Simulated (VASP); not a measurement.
# PbSe (I4/mmm) in VASP: single point with PBE+D3(BJ)

Aim: the single point of PbSe with PBE+D3(BJ).

Everything below comes from runs of VASP 6.6.1. Logs are shortened: lines on timing, memory, paths and dates and some standing lists are left out, and cuts for length are marked.

## 1. The cell of the first run

Symmetry: I4/mmm, No. 139, tetragonal system. The conventional cell has a = 4.457 Å, b = 4.457 Å, c = 6.134 Å, α = 90.00°, β = 90.00°, γ = 90.00°. Within 4.0 Å of Pb (site symmetry 4/mmm) lie 6 Se at 3.07 to 3.15 Å. Within 4.0 Å of Se (site symmetry 4/mmm) lie 6 Pb at 3.07 to 3.15 Å.

## 2. Single point, PBE+D3(BJ)

File INCAR:

```
  PREC = Accurate
  ENCUT = 520
  EDIFF = 1E-6
  ISMEAR = 0
  SIGMA = 0.03
  LREAL = False
  LASPH = True
  NELM = 100
  ALGO = Normal
  ISIF = 2
  LWAVE = False
  LCHARG = True
  GGA = PE
  IVDW = 12
  LELF = True
  LVHAR = True
  NBANDS = 17
```

File KPOINTS:

```
Automatic mesh
0
Gamma
  10 10 10
```

File POSCAR:

```
PbSe
1.0
    0.0000000000      3.1514322392      3.0670873374
    3.1514322392      0.0000000000      3.0670873374
    3.1514322392      3.1514322392      0.0000000000
Pb Se
1 1
Direct
    0.0000000000      0.0000000000      0.0000000000
    0.5000000000      0.5000000000      0.5000000000
```

Potentials or basis: VASP PAW PBE potentials, release 64 (Pb_d, Se).

On the command line:

```sh
$ cat potpaw_PBE.64/Pb_d/POTCAR potpaw_PBE.64/Se/POTCAR > POTCAR
$ mpirun -np 1 vasp_std > vasp.out
```

OUTCAR:

```text
PREC = Accurate
   ENCUT = 520
   EDIFF = 1E-6
   ISMEAR = 0
   LREAL = False
   LASPH = True
   NELM = 100
   ISIF = 2
   GGA = PE
   IVDW = 12
 IVDW          = 12

 ion  position               nearest neighbor table
   1  0.000  0.000  0.000-   2 3.07   2 3.07   2 3.15   2 3.15   2 3.15   2 3.15
   2  0.500  0.500  0.500-   1 3.07   1 3.07   1 3.15   1 3.15   1 3.15   1 3.15

  LATTYP: Found a body centered tetragonal cell.
 ALAT       =     4.4567982136
 C/A-ratio  =     1.3763635643

  Lattice vectors:

 A1 = (   0.0000000000,  -3.1514322392,  -3.0670873374)
 A2 = (   0.0000000000,   3.1514322392,  -3.0670873374)
 A3 = (   3.1514322392,   0.0000000000,   3.0670873374)

Analysis of symmetry for initial positions (statically):
=====================================================================
 Subroutine PRICEL returns:
 Original cell was already a primitive cell.

 Routine SETGRP: Setting up the symmetry group for a
 body centered tetragonal supercell.

 Subroutine GETGRP returns: Found 16 space group operations
 (whereof 16 operations were pure point group operations)
 out of a pool of 16 trial point group operations.

The static configuration has the point symmetry D_4h.

Analysis of symmetry for dynamics (positions and initial velocities):
=====================================================================
 Subroutine PRICEL returns:
 Original cell was already a primitive cell.

 Routine SETGRP: Setting up the symmetry group for a
 body centered tetragonal supercell.

 Subroutine GETGRP returns: Found 16 space group operations
 (whereof 16 operations were pure point group operations)
 out of a pool of 16 trial point group operations.

The dynamic configuration has the point symmetry D_4h.

 Subroutine INISYM returns: Found 16 space group operations
 (whereof 16 operations are pure point group operations),
 and found     1 'primitive' translations

----------------------------------------------------------------------------------------

                                     Primitive cell

  volume of cell :      60.9217

  direct lattice vectors                    reciprocal lattice vectors
     0.000000000  3.151432239  3.067087337    -0.158658020  0.158658020  0.163021116
     3.151432239  0.000000000  3.067087337     0.158658020 -0.158658020  0.163021116
     3.151432239  3.151432239  0.000000000     0.158658020  0.158658020 -0.163021116

  length of vectors
     4.397561812  4.397561812  4.456798214     0.277345667  0.277345667  0.277345667

  position of ions in fractional coordinates (direct lattice)
     0.000000000  0.000000000  0.000000000
     0.500000000  0.500000000  0.500000000

  ion indices of the primitive-cell ions
   primitive index   ion index
                 1           1
                 2           2

----------------------------------------------------------------------------------------

 KPOINTS: Automatic mesh

Automatic generation of k-mesh.
 Grid dimensions read from file:
 generate k-points for:   10   10   10

 Generating k-lattice:

  Cartesian coordinates                     Fractional coordinates (reciprocal lattice)
    -0.015865802  0.015865802  0.016302112     0.100000000  0.000000000  0.000000000
     0.015865802 -0.015865802  0.016302112     0.000000000  0.100000000  0.000000000
     0.015865802  0.015865802 -0.016302112     0.000000000  0.000000000  0.100000000

  Length of vectors
     0.027734567  0.027734567  0.027734567

  Shift w.r.t. Gamma in fractional coordinates (k-lattice)
     0.000000000  0.000000000  0.000000000

 Subroutine IBZKPT returns following result:
 ===========================================

 Found    102 irreducible k-points:

 Following reciprocal coordinates:
            Coordinates               Weight
  0.000000  0.000000  0.000000      1.000000
  0.100000 -0.000000  0.000000      8.000000
  0.200000 -0.000000  0.000000      8.000000
  0.300000  0.000000  0.000000      8.000000
  0.400000  0.000000  0.000000      8.000000
  0.500000  0.000000  0.000000      4.000000
[... 16 lines left out ...]
  0.300000  0.300000  0.000000      2.000000
  0.400000  0.300000  0.000000      8.000000
 [... further k-points ...]
   k-points           NKPTS =    102   k-points in BZ     NKDIM =    102   number of bands    NBANDS=     17
   number of dos      NEDOS =    301   number of ions     NIONS =      2
   total plane-waves  NPLWV =  46656
   dimension x,y,z NGX =    36 NGY =   36 NGZ =   36
   dimension x,y,z NGXF=    72 NGYF=   72 NGZF=   72
   ions per type =               1   1
   NGX,Y,Z   is equivalent  to a cutoff of  13.61, 13.61, 13.43 a.u.
   NGXF,Y,Z  is equivalent  to a cutoff of  27.22, 27.22, 26.86 a.u.
 SYSTEM =  unknown system
   PREC   = accura    normal or accurate (medium, high low for compatibility)
   ISTART =      0    job   : 0-new  1-cont  2-samecut
   ICHARG =      2    charge: 1-file 2-atom 10-const
   ISPIN  =      1    spin polarized calculation?
   LNONCOLLINEAR =      F non collinear calculations
   LSORBIT =      F    spin-orbit coupling
   LASPH  =      T    aspherical Exc in radial PAW
   ENCUT  =  520.0 eV  38.22 Ry    6.18 a.u.   8.18  8.18  8.29*2*pi/ulx,y,z
   NELM   =    100;   NELMIN=  2; NELMDL= -5     # of ELM steps
   EDIFF  = 0.1E-05   stopping-criterion for ELM
   LREAL  =      F    real-space projection
   EDIFFG = 0.1E-04   stopping-criterion for IOM
   NSW    =      0    number of steps for IOM
   IBRION =     -1    ionic relax: 0-MD 1-quasi-New 2-CG
   NFREE  =      0    steps in history (QN), initial steepest desc. (CG)
   ISIF   =      2    stress and relaxation
   ISYM   =      2    0-nonsym 1-usesym 2-fastsym
   POTIM  = 0.5000    time-step for ionic-motion
   TEBEG  =    0.0;   TEEND  =   0.0 temperature during run
   PSTRESS=    0.0 pullay stress
   NELECT =      20.0000    total number of electrons
   NUPDOWN=      -1.0000    fix difference up-down
   EMIN   =  10.00;   EMAX   =-10.00  energy-range for DOS
   EFERMI =   0.00;   METHOD = LEGACY
   ISMEAR =     0;   SIGMA  =   0.03  broadening in eV -4-tet -1-fermi 0-gaus
   EFERMI_NEDOS =   21; number of points for ismear=-14 and -15
   IALGO  =     38    algorithm
   IMIX   =      4    mixing-type and parameters
     AMIX     =   0.40;   BMIX     =  1.00
     AMIX_MAG =   1.60;   BMIX_MAG =  1.00
  volume/ion in A,a.u.               =      30.46       205.56
  Fermi-wavevector in a.u.,A,eV,Ry     =   1.129347  2.134157 17.353211  1.275425
  Thomas-Fermi vector in A             =   2.266040
   LORBIT       =      0    0 simple, 1 ext, 2 COOP (PROOUT), +10 PAW based schemes
   GGA     = PE    functional components
   LHFCALC =     F    Hartree Fock is set to
   AEXX    =    0.0000 exact exchange contribution
   IVDW    =    12    specifies the selected vdW correction
   LEPSILON=     F    determine dielectric tensor
   LRPA    =     F    only Hartree local field effects (RPA)
 non-spin polarized calculation
 Gauss-broadening in eV      SIGMA  =   0.03
  energy-cutoff  :      520.00
  volume of cell :       60.92
 maximum number of plane-waves:      1671
 NGX is ok and might be reduce to    36

 number of electron      20.0000002 magnetization

 Free energy of the ion-electron system (eV)
  ---------------------------------------------------
  ext. energy  EPLUGINS =         0.00000000
  ---------------------------------------------------
  free energy    TOTEN  =        -8.18737073 eV

  energy without entropy =       -8.18737073  energy(sigma->0) =       -8.18737073

 E-fermi :   4.5047     XC(G=0):  -9.2521

 val. band max:        4.3164242902   @ k =   0.5000   0.0000   0.0000
 cond. band min:       4.7736951513   @ k =   0.5000   0.0000   0.0000
 fundamental gap:      0.4572708611
 Fermi energy:         4.5046980702

 k-point     1 :       0.0000    0.0000    0.0000
  band No.  band energies     occupation
      1     -12.4145      2.00000
      2     -12.4101      2.00000
      3     -12.4047      2.00000
      4     -12.4047      2.00000
      5     -12.3939      2.00000
      6      -8.7612      2.00000
[... 9 lines left out ...]
     16      11.0950      0.00000
     17      12.2729      0.00000

 k-point     2 :       0.1000   -0.0000    0.0000
  band No.  band energies     occupation
      1     -12.4137      2.00000
      2     -12.4112      2.00000
      3     -12.4038      2.00000
      4     -12.4026      2.00000
      5     -12.3950      2.00000
      6      -8.6931      2.00000
[... 9 lines left out ...]
     16      11.2482      0.00000
     17      12.9868      0.00000

 k-point     3 :       0.2000   -0.0000    0.0000
  band No.  band energies     occupation
      1     -12.4150      2.00000
      2     -12.4124      2.00000
      3     -12.4034      2.00000
      4     -12.3959      2.00000
      5     -12.3948      2.00000
      6      -8.5001      2.00000
[... 9 lines left out ...]
     16      11.7761      0.00000
     17      14.3850      0.00000

 k-point     4 :       0.3000    0.0000    0.0000
  band No.  band energies     occupation
      1     -12.4201      2.00000
      2     -12.4134      2.00000
      3     -12.4051      2.00000
      4     -12.3896      2.00000
      5     -12.3873      2.00000
      6      -8.2233      2.00000
[... 9 lines left out ...]
     16      12.6088      0.00000
     17      15.6916      0.00000
[... 343 lines left out ...]
      1     -12.4185      2.00000
      2     -12.4179      2.00000
      3     -12.3990      2.00000
      4     -12.3955      2.00000
      5     -12.3914      2.00000
      6      -8.1370      2.00000
[... 9 lines left out ...]
     16      14.0150      0.00000
     17      14.6032      0.00000

 k-point    23 :       0.3000    0.3000    0.0000
  band No.  band energies     occupation
      1     -12.4444      2.00000
      2     -12.4243      2.00000
      3     -12.3991      2.00000
      4     -12.3811      2.00000
      5     -12.3811      2.00000
      6      -7.9942      2.00000
[... 9 lines left out ...]
     16      14.1777      0.00000
     17      14.9459      0.00000

 k-point    24 :       0.4000    0.3000    0.0000
  band No.  band energies     occupation
      1     -12.4585      2.00000
      2     -12.4245      2.00000
      3     -12.3994      2.00000
      4     -12.3770      2.00000
      5     -12.3753      2.00000
      6      -7.7785      2.00000
[... 9 lines left out ...]
     16      14.8839      0.00000
     17      15.8027      0.00000

 [... further k-points ...]

------------------------ aborting loop because EDIFF is reached ----------------------------------------

 Edisp (eV)   -0.69272

 E8    (eV) :    -0.3235

  FORCE on cell =-STRESS in cart. coord.  units (eV):
  Direction    XX          YY          ZZ          XY          YZ          ZX
  --------------------------------------------------------------------------------------
  -------------------------------------------------------------------------------------
  Total      -1.22762    -1.22762    -0.17436     0.00000     0.00000    -0.00000
  in kB     -32.28504   -32.28504    -4.58539     0.00000     0.00000    -0.00000
  external pressure =      -23.05 kB  Pullay stress =        0.00 kB

 VOLUME and BASIS-vectors are now :
 -----------------------------------------------------------------------------
  energy-cutoff  :      520.00
  volume of cell :       60.92
      direct lattice vectors                 reciprocal lattice vectors
     0.000000000  3.151432239  3.067087337    -0.158658020  0.158658020  0.163021116
     3.151432239  0.000000000  3.067087337     0.158658020 -0.158658020  0.163021116
     3.151432239  3.151432239  0.000000000     0.158658020  0.158658020 -0.163021116

 POSITION                                       TOTAL-FORCE (eV/Angst)
 -----------------------------------------------------------------------------------
      0.00000      0.00000      0.00000        -0.000000      0.000000      0.000000
      3.15143      3.15143      3.06709         0.000000     -0.000000     -0.000000
 -----------------------------------------------------------------------------------
    total drift:                                0.000000      0.000000      0.000000

  FREE ENERGIE OF THE ION-ELECTRON SYSTEM (eV)
  ---------------------------------------------------
  free  energy   TOTEN  =        -8.8800940406 eV

  energy  without entropy=       -8.8800940406  energy(sigma->0) =       -8.88009404
```

Run time: 41 s. Hardware: 1 thread of Intel Xeon 6975P-C (Granite Rapids), shared host; peak memory 0.28 GiB.

Results:

| Item | Value |
| --- | --- |
| Free energy | -8.8801 eV |
| Pressure | -2.3 GPa |
| Band gap on the k mesh | 0.46 eV |
| Dispersion energy per atom | -0.346 eV |

Stress tensor (GPa, compression positive):
```
-3.23  0.00  0.00
 0.00 -3.23  0.00
 0.00  0.00 -0.46
```

Caveat: spin-orbit coupling is left out, which moves the levels of the heavy elements.
